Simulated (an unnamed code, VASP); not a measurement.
Two plane-wave programs on LiBr

The input POSCAR:

```
LiBr
1.0
    0.0000000000      2.7395650495      2.7395650495
    2.7395650495      0.0000000000      2.7395650495
    2.7395650495      2.7395650495      0.0000000000
Li Br
1 1
Direct
    0.0000000000      0.0000000000      0.0000000000
    0.5000000000      0.5000000000      0.5000000000
```

The input INCAR.step1:

```
  PREC = Accurate
  ENCUT = 650
  EDIFF = 1E-5
  ISMEAR = 0
  SIGMA = 0.01
  LREAL = False
  LASPH = True
  NELM = 120
  ALGO = Normal
  ISIF = 2
  LWAVE = True
  GGA = PE
  NBANDS = 12
  GGA_COMPAT = False
```

The input INCAR.step2:

```
  PREC = Accurate
  ENCUT = 650
  EDIFF = 1E-6
  ISMEAR = 0
  SIGMA = 0.01
  LREAL = False
  LASPH = True
  NELM = 120
  ALGO = Normal
  ISIF = 2
  LWAVE = False
  LCHARG = True
  GGA = PE
  LHFCALC = True
  HFSCREEN = 0.2079
  PRECFOCK = Normal
  LELF = True
  LVHAR = True
  ISTART = 1
  NBANDS = 12
  GGA_COMPAT = False
```

KPOINTS

```
regular mesh
0
Gamma
  6 6 6
```

Input for the unnamed code:

```yaml
crystal:
  lattice:
    - [0.0, 2.7395650495, 2.7395650495]
    - [2.7395650495, 0.0, 2.7395650495]
    - [2.7395650495, 2.7395650495, 0.0]
  atoms:
    - { symbol: Li, position: [0.0, 0.0, 0.0] }
    - { symbol: Br, position: [0.5, 0.5, 0.5] }
kpoints:
  mp_grid: { grid: [6, 6, 6] }
  band_path:
    path:
      - [0.0, 0.0, 0.0]
      - [0.5, 0.0, 0.5]
      - [0.625, 0.25, 0.625]
      - [0.375, 0.375, 0.75]
      - [0.5, 0.5, 0.5]
      - [0.5, 0.25, 0.75]
      - [-0.083333, 0.0, 0.083333]
    npoints: 1
hamiltonian:
  xc: hse06
scf:
  occupations: { method: fixed }
  n_extra_bands: 4
output:
  forces: true
  stress: true
  eigenvalues: true
```

Alike in both runs: task single point; functional HSE06; k mesh 6 × 6 × 6; no spin polarisation.

|  | VASP | unnamed code |
| --- | --- | --- |
| version | VASP 6.6.1 | unnamed code |
| potentials or method | VASP PAW PBE potentials, release 64 (Li_sv, Br) | plane waves, PAW |
| plane-wave cutoff (eV) | 650 | 420 |
| occupations | gaussian, width 0.01 eV | fixed |
| valence electrons in the cell | 10 | 10 |

```tsv
	VASP	unnamed code	unnamed code less VASP
gap on the k mesh at the Fermi level (eV)	6.21	6.21	+0.005
pressure (GPa)	-0.2	-0.1	+0.12
```

The unnamed code's warnings: stress exchange threshold loose, stress scf threshold loose.

Cost of the runs:

- unnamed code: 32 s of wall time on 2 threads of an Arm Neoverse V1, started by `dft run input.yaml --threads 2 --pin off --max-ram 2211MiB --backend cpu --events-out ev --progress --plain --runs-dir out`.

Each run was timed once on a host shared with other jobs, which can slow it. A run may also have computed things that aren't shown. The unnamed code was a development build.
